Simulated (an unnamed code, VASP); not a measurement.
# TaAs: VASP beside the unnamed code

File INCAR:

```
SYSTEM = TaAs
  PREC = Accurate
  ENCUT = 510
  EDIFF = 1E-6
  ISMEAR = -1
  SIGMA = 0.02
  LREAL = .FALSE.
  LASPH = .TRUE.
  NELM = 120
  ALGO = Normal
  ISIF = 2
  LWAVE = .FALSE.
  LCHARG = .FALSE.
  NBANDS = 36
  GGA_COMPAT = .FALSE.
```

The input KPOINTS:

```
regular mesh
0
G
  10 10 10
  0 0 0
```

POSCAR

```
TaAs
1.0
   -1.7202506309      1.7202506309      5.8629647290
    1.7202506309     -1.7202506309      5.8629647290
    1.7202506309      1.7202506309     -5.8629647290
Ta As
2 2
Direct
    0.5000125150      1.0000125150      0.5000000000
    0.7500125150      0.7500125150      0.0000000000
    0.0825869050      0.5825869050      0.5000000000
    0.3325869050      0.3325869050      0.0000000000
```

Input for the unnamed code:

```yaml
crystal:
  lattice:
    - [-1.7202506309, 1.7202506309, 5.862964729]
    - [1.7202506309, -1.7202506309, 5.862964729]
    - [1.7202506309, 1.7202506309, -5.862964729]
  atoms:
    - { symbol: Ta, position: [0.500012515, 1.000012515, 0.5] }
    - { symbol: Ta, position: [0.750012515, 0.750012515, 0.0] }
    - { symbol: As, position: [0.082586905, 0.582586905, 0.5] }
    - { symbol: As, position: [0.332586905, 0.332586905, 0.0] }
kpoints:
  mp_grid: { grid: [10, 10, 10] }
  band_path:
    path:
      - [0.0, 0.0, 0.0]
      - [0.0, 0.0, 0.5]
      - [0.25, 0.25, 0.25]
      - [0.0, 0.5, 0.0]
      - [0.5, 0.5, -0.5]
      - [0.2715223107, 0.7284776893, -0.2715223107]
      - [-0.2715223107, 0.2715223107, 0.2715223107]
      - [-0.0430446215, 0.0430446215, 0.5]
      - [0.5, 0.5, -0.0430446215]
      - [0.3857611554, 0.6142388446, -0.3857611554]
      - [0.1, -0.5, -0.5]
    npoints: 1
hamiltonian:
  xc: lda
scf:
  occupations: { method: fermi_dirac, width: 0.02 }
  n_extra_bands: 5
output:
  forces: true
  stress: true
  eigenvalues: true
```

Alike in both runs: task single point; functional LDA; k mesh 10 × 10 × 10; occupations fermi-dirac, width 0.02 eV; no spin polarisation.

```csv
,VASP,unnamed code
version,VASP 6.6.1,unnamed code
potentials or method,"VASP PAW LDA potentials, release 64 (Ta_sv_GW, As_d)","plane waves, PAW"
plane-wave cutoff (eV),510,420
valence electrons in the cell,56,56
```

|  | VASP | unnamed code | unnamed code less VASP |
| --- | --- | --- | --- |
| pressure (GPa) | -6.8 | -7.1 | -0.24 |
| traceless stress, the component that is largest in VASP (GPa) | -0.01 | 0.06 | +0.070 |
| rms of the force components (eV/Å) | 0.007 | 0.005 | -0.0015 |

LDA's correlation is that of Perdew and Zunger in VASP and of Perdew and Wang (1992) in the unnamed code. Atom by atom the forces differ by 0.001 eV/Å (rms over components).

Spin-orbit coupling is off throughout.

Run times:

- unnamed code: 5.1 s of wall time on 4 threads of an Arm Neoverse V2, started by `dft run input.yaml --threads 4 --pin off --max-ram 9216MiB --backend cpu --events-out ev --progress --plain --runs-dir out`.

Each time is that of a single run on a shared host, so it is rough. A run may also have computed things that aren't shown. The unnamed code was a development build. These times show the scale of the cost.
